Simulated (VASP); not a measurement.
# ScZn (Pm-3m) in VASP: further runs

The runs below take ScZn through single point, relaxation of cell and atoms, with LDA.

Everything below comes from runs of VASP 6.6.1. Logs are shortened: lines on timing, memory, paths and dates and some standing lists are left out, and cuts for length are marked.

## 1. The cell of the first run

It takes space group Pm-3m (No. 221, cubic). The conventional cell has a = 3.257 Å, b = 3.257 Å, c = 3.257 Å, α = 90.00°, β = 90.00°, γ = 90.00°. Within 3.7 Å of Sc (site symmetry m-3m) lie 8 Zn at 2.82 Å and 6 Sc at 3.26 Å. Zn (site symmetry m-3m) has 8 Sc at 2.82 Å and 6 Zn at 3.26 Å within 3.7 Å.

## 2. Single point, LDA

File INCAR:

```
PREC     = Accurate       # precision mode
ENCUT    = 500            # plane-wave cutoff, eV
EDIFF    = 1E-6           # SCF threshold, eV
ISMEAR   = 0              # smearing method
SIGMA    = 0.1            # smearing width, eV
LREAL    = False          # projectors in reciprocal space
LASPH    = True           # aspherical terms in the spheres
NELM     = 120            # most SCF steps
ALGO     = Normal         # electronic algorithm
ISIF     = 2              # what is computed and relaxed
LWAVE    = False          # write WAVECAR
LCHARG   = False          # write CHGCAR
GGA      = CA             # functional
NBANDS   = 18             # bands
GGA_COMPAT= False
```

File KPOINTS:

```
Automatic mesh
0
Gamma
  12 12 12
```

File POSCAR:

```
ScZn
1.0
    3.2570365860      0.0000000000      0.0000000000
    0.0000000000      3.2570365860      0.0000000000
    0.0000000000      0.0000000000      3.2570365860
Sc Zn
1 1
Direct
    0.0000000000      0.0000000000      0.0000000000
    0.5000000000      0.5000000000      0.5000000000
```

Potentials or basis: VASP PAW LDA potentials, release 64 (Sc_sv, Zn).

Run with:

```console
cat potpaw_LDA.64/Sc_sv/POTCAR potpaw_LDA.64/Zn/POTCAR > POTCAR
mpirun -np 1 vasp_std > vasp.out
```

OUTCAR:

```text
PREC = Accurate
   ENCUT = 500
   EDIFF = 1E-6
   ISMEAR = 0
   LREAL = False
   LASPH = True
   NELM = 120
   ISIF = 2
   GGA = CA

 ion  position               nearest neighbor table
   1  0.000  0.000  0.000-   2 2.82   2 2.82   2 2.82   2 2.82   2 2.82   2 2.82   2 2.82   2 2.82

   2  0.500  0.500  0.500-   1 2.82   1 2.82   1 2.82   1 2.82   1 2.82   1 2.82   1 2.82   1 2.82

  LATTYP: Found a simple cubic cell.
 ALAT       =     3.2570365860

  Lattice vectors:

 A1 = (   3.2570365860,   0.0000000000,   0.0000000000)
 A2 = (   0.0000000000,   3.2570365860,   0.0000000000)
 A3 = (   0.0000000000,   0.0000000000,   3.2570365860)

Analysis of symmetry for initial positions (statically):
=====================================================================
 Subroutine PRICEL returns:
 Original cell was already a primitive cell.

 Routine SETGRP: Setting up the symmetry group for a
 simple cubic supercell.

 Subroutine GETGRP returns: Found 48 space group operations
 (whereof 48 operations were pure point group operations)
 out of a pool of 48 trial point group operations.

The static configuration has the point symmetry O_h .

Analysis of symmetry for dynamics (positions and initial velocities):
=====================================================================
 Subroutine PRICEL returns:
 Original cell was already a primitive cell.

 Routine SETGRP: Setting up the symmetry group for a
 simple cubic supercell.

 Subroutine GETGRP returns: Found 48 space group operations
 (whereof 48 operations were pure point group operations)
 out of a pool of 48 trial point group operations.

The dynamic configuration has the point symmetry O_h .

 Subroutine INISYM returns: Found 48 space group operations
 (whereof 48 operations are pure point group operations),
 and found     1 'primitive' translations

----------------------------------------------------------------------------------------

                                     Primitive cell

  volume of cell :      34.5516

  direct lattice vectors                    reciprocal lattice vectors
     3.257036586  0.000000000  0.000000000     0.307027561  0.000000000  0.000000000
     0.000000000  3.257036586  0.000000000     0.000000000  0.307027561  0.000000000
     0.000000000  0.000000000  3.257036586     0.000000000  0.000000000  0.307027561

  length of vectors
     3.257036586  3.257036586  3.257036586     0.307027561  0.307027561  0.307027561

  position of ions in fractional coordinates (direct lattice)
     0.000000000  0.000000000  0.000000000
     0.500000000  0.500000000  0.500000000

  ion indices of the primitive-cell ions
   primitive index   ion index
                 1           1
                 2           2

----------------------------------------------------------------------------------------

 KPOINTS: Automatic mesh

Automatic generation of k-mesh.
 Grid dimensions read from file:
 generate k-points for:   12   12   12

 Generating k-lattice:

  Cartesian coordinates                     Fractional coordinates (reciprocal lattice)
     0.025585630  0.000000000  0.000000000     0.083333333  0.000000000  0.000000000
     0.000000000  0.025585630  0.000000000     0.000000000  0.083333333  0.000000000
     0.000000000  0.000000000  0.025585630     0.000000000  0.000000000  0.083333333

  Length of vectors
     0.025585630  0.025585630  0.025585630

  Shift w.r.t. Gamma in fractional coordinates (k-lattice)
     0.000000000  0.000000000  0.000000000

 Subroutine IBZKPT returns following result:
 ===========================================

 Found     84 irreducible k-points:

 Following reciprocal coordinates:
            Coordinates               Weight
  0.000000  0.000000  0.000000      1.000000
  0.083333  0.000000  0.000000      6.000000
  0.166667  0.000000  0.000000      6.000000
  0.250000  0.000000  0.000000      6.000000
  0.333333  0.000000  0.000000      6.000000
  0.416667  0.000000  0.000000      6.000000
[... 16 lines left out ...]
  0.333333  0.333333  0.000000     12.000000
  0.416667  0.333333  0.000000     24.000000
 [... further k-points ...]
   k-points           NKPTS =     84   k-points in BZ     NKDIM =     84   number of bands    NBANDS=     18
   number of dos      NEDOS =    301   number of ions     NIONS =      2
   total plane-waves  NPLWV =  13824
   dimension x,y,z NGX =    24 NGY =   24 NGZ =   24
   dimension x,y,z NGXF=    48 NGYF=   48 NGZF=   48
   ions per type =               1   1
   NGX,Y,Z   is equivalent  to a cutoff of  12.25, 12.25, 12.25 a.u.
   NGXF,Y,Z  is equivalent  to a cutoff of  24.50, 24.50, 24.50 a.u.
 SYSTEM =  unknown system
   PREC   = accura    normal or accurate (medium, high low for compatibility)
   ISTART =      0    job   : 0-new  1-cont  2-samecut
   ICHARG =      2    charge: 1-file 2-atom 10-const
   ISPIN  =      1    spin polarized calculation?
   LNONCOLLINEAR =      F non collinear calculations
   LSORBIT =      F    spin-orbit coupling
   LASPH  =      T    aspherical Exc in radial PAW
   ENCUT  =  500.0 eV  36.75 Ry    6.06 a.u.   5.94  5.94  5.94*2*pi/ulx,y,z
   NELM   =    120;   NELMIN=  2; NELMDL= -5     # of ELM steps
   EDIFF  = 0.1E-05   stopping-criterion for ELM
   LREAL  =      F    real-space projection
   EDIFFG = 0.1E-04   stopping-criterion for IOM
   NSW    =      0    number of steps for IOM
   IBRION =     -1    ionic relax: 0-MD 1-quasi-New 2-CG
   NFREE  =      0    steps in history (QN), initial steepest desc. (CG)
   ISIF   =      2    stress and relaxation
   ISYM   =      2    0-nonsym 1-usesym 2-fastsym
   POTIM  = 0.5000    time-step for ionic-motion
   TEBEG  =    0.0;   TEEND  =   0.0 temperature during run
   PSTRESS=    0.0 pullay stress
   NELECT =      23.0000    total number of electrons
   NUPDOWN=      -1.0000    fix difference up-down
   EMIN   =  10.00;   EMAX   =-10.00  energy-range for DOS
   EFERMI =   0.00;   METHOD = LEGACY
   ISMEAR =     0;   SIGMA  =   0.10  broadening in eV -4-tet -1-fermi 0-gaus
   EFERMI_NEDOS =   21; number of points for ismear=-14 and -15
   IALGO  =     38    algorithm
   IMIX   =      4    mixing-type and parameters
     AMIX     =   0.40;   BMIX     =  1.00
     AMIX_MAG =   1.60;   BMIX_MAG =  1.00
  volume/ion in A,a.u.               =      17.28       116.58
  Fermi-wavevector in a.u.,A,eV,Ry     =   1.429425  2.701222 27.800196  2.043257
  Thomas-Fermi vector in A             =   2.549380
   LORBIT       =      0    0 simple, 1 ext, 2 COOP (PROOUT), +10 PAW based schemes
   GGA     = CA    functional components
   LHFCALC =     F    Hartree Fock is set to
   AEXX    =    0.0000 exact exchange contribution
   IVDW    =     0    specifies the selected vdW correction
   LEPSILON=     F    determine dielectric tensor
   LRPA    =     F    only Hartree local field effects (RPA)
 non-spin polarized calculation
 Gauss-broadening in eV      SIGMA  =   0.10
  energy-cutoff  :      500.00
  volume of cell :       34.55
 maximum number of plane-waves:       912
 NGX is ok and might be reduce to    24

 number of electron      23.0000000 magnetization

 Free energy of the ion-electron system (eV)
  ---------------------------------------------------
  ext. energy  EPLUGINS =         0.00000000
  ---------------------------------------------------
  free energy    TOTEN  =        -9.40317242 eV

  energy without entropy =       -9.39143867  energy(sigma->0) =       -9.39730555

 E-fermi :   3.9428     XC(G=0): -11.5067

 val. band max:        3.9376935384   @ k =   0.1667   0.1667   0.0000
 cond. band min:       3.9468048977   @ k =   0.3333   0.2500   0.0833
 fundamental gap:      0.0091113593
 Fermi energy:         3.9428397134

 k-point     1 :       0.0000    0.0000    0.0000
  band No.  band energies     occupation
      1     -44.8808      2.00000
      2     -23.7596      2.00000
      3     -23.7596      2.00000
      4     -23.7596      2.00000
      5      -3.9671      2.00000
      6      -3.4509      2.00000
[... 10 lines left out ...]
     17       9.7529      0.00000
     18       9.7529      0.00000

 k-point     2 :       0.0833    0.0000    0.0000
  band No.  band energies     occupation
      1     -44.8792      2.00000
      2     -23.7767      2.00000
      3     -23.7582      2.00000
      4     -23.7582      2.00000
      5      -3.8559      2.00000
      6      -3.4436      2.00000
[... 10 lines left out ...]
     17      10.0860      0.00000
     18      10.0860      0.00000

 k-point     3 :       0.1667    0.0000    0.0000
  band No.  band energies     occupation
      1     -44.8749      2.00000
      2     -23.8233      2.00000
      3     -23.7543      2.00000
      4     -23.7543      2.00000
      5      -3.5556      2.00000
      6      -3.4236      2.00000
[... 10 lines left out ...]
     17      10.8713      0.00000
     18      10.8713      0.00000

 k-point     4 :       0.2500    0.0000    0.0000
  band No.  band energies     occupation
      1     -44.8690      2.00000
      2     -23.8864      2.00000
      3     -23.7491      2.00000
      4     -23.7491      2.00000
      5      -3.3962      2.00000
      6      -3.3743      2.00000
[... 375 lines left out ...]
      4     -23.7270      2.00000
      5      -3.3407      2.00000
      6      -3.3364      2.00000
[... 10 lines left out ...]
     17      11.0683      0.00000
     18      12.4671      0.00000

 k-point    23 :       0.3333    0.3333    0.0000
  band No.  band energies     occupation
      1     -44.8462      2.00000
      2     -23.9262      2.00000
      3     -23.9186      2.00000
      4     -23.7269      2.00000
      5      -3.3683      2.00000
      6      -3.3431      2.00000
[... 10 lines left out ...]
     17       9.8881      0.00000
     18      12.8419      0.00000

 k-point    24 :       0.4167    0.3333    0.0000
  band No.  band energies     occupation
      1     -44.8420      2.00000
      2     -23.9652      2.00000
      3     -23.9158      2.00000
      4     -23.7228      2.00000
      5      -3.3997      2.00000
      6      -3.3481      2.00000
[... 10 lines left out ...]
     17      10.1160      0.00000
     18      11.9195      0.00000

 [... further k-points ...]

------------------------ aborting loop because EDIFF is reached ----------------------------------------

  FORCE on cell =-STRESS in cart. coord.  units (eV):
  Direction    XX          YY          ZZ          XY          YZ          ZX
  --------------------------------------------------------------------------------------
  -------------------------------------------------------------------------------------
  Total        0.0663226      0.0663226      0.0663226     -0.0000000     -0.0000000     -0.0000000
  in kB        3.0754168      3.0754168      3.0754168     -0.0000000     -0.0000000     -0.0000000
  external PRESSURE =       3.0754168 kB  Pullay stress =       0.0000000 kB

 VOLUME and BASIS-vectors are now :
 -----------------------------------------------------------------------------
  energy-cutoff  :      500.00
  volume of cell :       34.55
      direct lattice vectors                 reciprocal lattice vectors
     3.257036586  0.000000000  0.000000000     0.307027561  0.000000000  0.000000000
     0.000000000  3.257036586  0.000000000     0.000000000  0.307027561  0.000000000
     0.000000000  0.000000000  3.257036586     0.000000000  0.000000000  0.307027561

 POSITION                                       TOTAL-FORCE (eV/Angst)
 -----------------------------------------------------------------------------------
      0.00000      0.00000      0.00000         0.000000      0.000000      0.000000
      1.62852      1.62852      1.62852         0.000000      0.000000      0.000000
 -----------------------------------------------------------------------------------
    total drift:                                0.000000      0.000000     -0.000000

  FREE ENERGIE OF THE ION-ELECTRON SYSTEM (eV)
  ---------------------------------------------------
  free  energy   TOTEN  =        -9.4031724232 eV

  energy  without entropy=       -9.3914386748  energy(sigma->0) =       -9.39730555
```

Run time: 42 s. Hardware: 1 thread of Intel Xeon 8481C, shared host; peak memory 0.16 GiB.

Results:

* Free energy: -9.4032 eV
* Pressure: 0.3 GPa
* Band gap on the k mesh: zero (an odd number of electrons rules out a gap without spin polarisation)

## 3. Relaxation of cell and atoms, LDA

This run uses another cell than the first one, of 18.83 Å³/atom.

File INCAR:

```
SYSTEM = ScZn
PREC = Accurate ; ENCUT = 500
EDIFF = 1E-7 ; ISMEAR = 0
SIGMA = 0.1 ; LREAL = .False.
LASPH = .True. ; NELM = 120
ALGO = Normal ; ISIF = 3
LWAVE = .False. ; LCHARG = .False.
GGA = CA ; IBRION = 2
NSW = 70 ; EDIFFG = -0.005
GGA_COMPAT = .False. ; NELMIN = 4
```

File KPOINTS:

```
regular mesh
0
Gamma
  12 12 12
  0 0 0
```

File POSCAR:

```
ScZn
1.0
    3.3517914155      0.0000000000      0.0000000000
    0.0000000000      3.3517914155      0.0000000000
    0.0000000000      0.0000000000      3.3517914155
Sc Zn
1 1
Direct
    0.0000000000      0.0000000000      0.0000000000
    0.5000000000      0.5000000000      0.5000000000
```

Potentials or basis: VASP PAW LDA potentials, release 64 (Sc_sv, Zn).

Run with:

```console
cat potpaw_LDA.64/Sc_sv/POTCAR potpaw_LDA.64/Zn/POTCAR > POTCAR
mpirun -np 1 vasp_std > vasp.out
```

Wall time 91 s (1 thread of Intel Xeon 8481C, shared host); peak memory 0.17 GiB.

The run converged. Its results:

```
Free energy                           : -9.4041 eV
Relaxed volume                        : 17.34 Å³/atom
Relaxed cell                          : a = 3.261 Å, b = 3.261 Å, c = 3.261 Å, α = 90.00°, β = 90.00°, γ = 90.00°
Space group after relaxing (to 0.1 Å) : Pm-3m (No. 221)
Energy gained by relaxing             : 31.5 meV/atom
Ionic steps                           : 3
Pressure after relaxing               : 0.0 GPa
Band gap on the k mesh                : zero (an odd number of electrons rules out a gap without spin polarisation)
```

Step by step:
```tsv
step	energy change (eV)	largest force (eV/Å)	pressure (GPa)	volume (Å³)
1	0.0000	0.0000	-6.32	37.66
2	-0.0554	0.0000	2.66	33.75
3	-0.0629	0.0000	-0.01	34.68
```

Final structure:
```
Sc Zn
1.0
     3.26116    0.00000    0.00000
     0.00000    3.26116    0.00000
     0.00000    0.00000    3.26116
Sc Zn
1 1
Direct
  0.00000 0.00000 0.00000
  0.50000 0.50000 0.50000
```

Levels at points of the mesh, in eV from the Fermi level:
| k point | band 10 | band 11 | band 12 | band 13 | band 14 | band 15 |
| --- | --- | --- | --- | --- | --- | --- |
| (0.00, 0.00, 0.00) | -7.04 | 0.07 | 0.07 | 3.16 | 3.16 | 3.16 |
| (0.50, 0.00, 0.00) | -4.44 | -3.72 | 0.34 | 1.26 | 1.26 | 3.18 |
| (0.50, 0.50, 0.00) | -3.70 | -0.49 | -0.49 | 0.31 | 2.28 | 2.28 |
| (0.50, 0.50, 0.50) | -1.85 | -1.85 | -1.85 | 1.01 | 4.02 | 4.02 |

LDA usually gives volumes a few per cent too small. Zero-point motion and thermal expansion aren't in these numbers.
